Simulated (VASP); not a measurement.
**MgSi7O15 (a cell with a defect): single point with r2SCANh**

The system is MgSi7O15 (a cell with a defect).

```xyz
23
Lattice="0.0000 5.0814 7.0944 5.0814 0.0000 7.0944 5.0814 5.0814 0.0000" Properties=species:S:1:pos:R:3 pbc="T T T"
Si    3.4868    3.6067    3.5157
Si    8.4565    8.5507   10.5608
Si    5.0243    0.8133    4.0552
Si    3.7827    6.0102    5.3012
Si    5.8795    3.7088    9.0543
Si    5.9057    9.3969    8.8766
Si    1.4012    1.6533   -0.1745
Mg    5.2775    6.5206    7.5701
O     4.4383    4.4625    2.5280
O     4.3979    3.1197    9.3223
O     5.8447    6.3127   12.5292
O     3.2047    4.5300    4.8274
O     9.2264    9.6622   11.5182
O     6.2160    3.2201    7.4930
O     5.9802    8.1817    7.8827
O     0.9314    0.6968    1.0357
O     5.6579    5.3935    9.5130
O     2.0291    3.2205    2.8780
O     7.0789    9.2314   10.0483
O     5.3028    5.9649    5.7411
O     3.0268    6.4858    6.7451
O     4.1842    2.1434    3.7200
O     8.2856    7.1386   11.3330
```

```yaml
Program: VASP 6.6.1
Task: single point
Functional: r2SCANh
Potentials_or_basis: VASP PAW PBE potentials, release 64 (Si, Mg, O)
Cutoff: 580 eV
k_mesh: 1 × 1 × 1
Occupations: fermi-dirac, width 0.01 eV
Spin: no spin polarisation
```

```json
{
 "Pressure": "-7.7 GPa",
 "Largest force": "0.684 eV/Å"
}
```

Forces on the atoms (eV/Å):
```
Si  -0.061 -0.081 -0.010
Si  -0.014 -0.069  0.030
Si  -0.173  0.103  0.151
Si   0.004 -0.003  0.072
Si  -0.002 -0.197 -0.013
Si  -0.038  0.126 -0.011
Si   0.065 -0.067  0.086
Mg   0.058  0.108 -0.141
O    0.145 -0.413  0.153
O    0.207  0.423  0.396
O    0.006  0.015  0.005
O    0.302  0.228 -0.339
O    0.090  0.052 -0.583
O   -0.039 -0.328  0.370
O   -0.163  0.255  0.436
O    0.169 -0.147 -0.201
O   -0.116 -0.331  0.212
O    0.021  0.382 -0.155
O    0.093 -0.218 -0.254
O   -0.678  0.085  0.030
O   -0.240 -0.070 -0.362
O    0.109  0.052  0.003
O    0.254  0.094  0.125
```

Stress tensor (GPa, compression positive):
```
 -4.87   1.85  -1.70
  1.85  -8.27  -3.38
 -1.70  -3.38 -10.05
```

Levels at points of the mesh, in eV from the Fermi level:
```tsv
k point	band 56	band 57	band 58	band 59	band 60	band 61	band 62	band 63	band 64	band 65
(0.00, 0.00, 0.00)	-1.41	-0.89	-0.62	-0.52	-0.32	4.88	7.29	8.06	8.39	8.78
```

Run time: 15 min on 1 thread of Intel Xeon 8259CL (shared host), peak memory 0.74 GiB.

Caveat: the k points lie up to 0.98 Å⁻¹ apart, too coarse for converged energies, forces and pressures; the PAW data sets were made with another functional, which shifts forces and pressure a little.
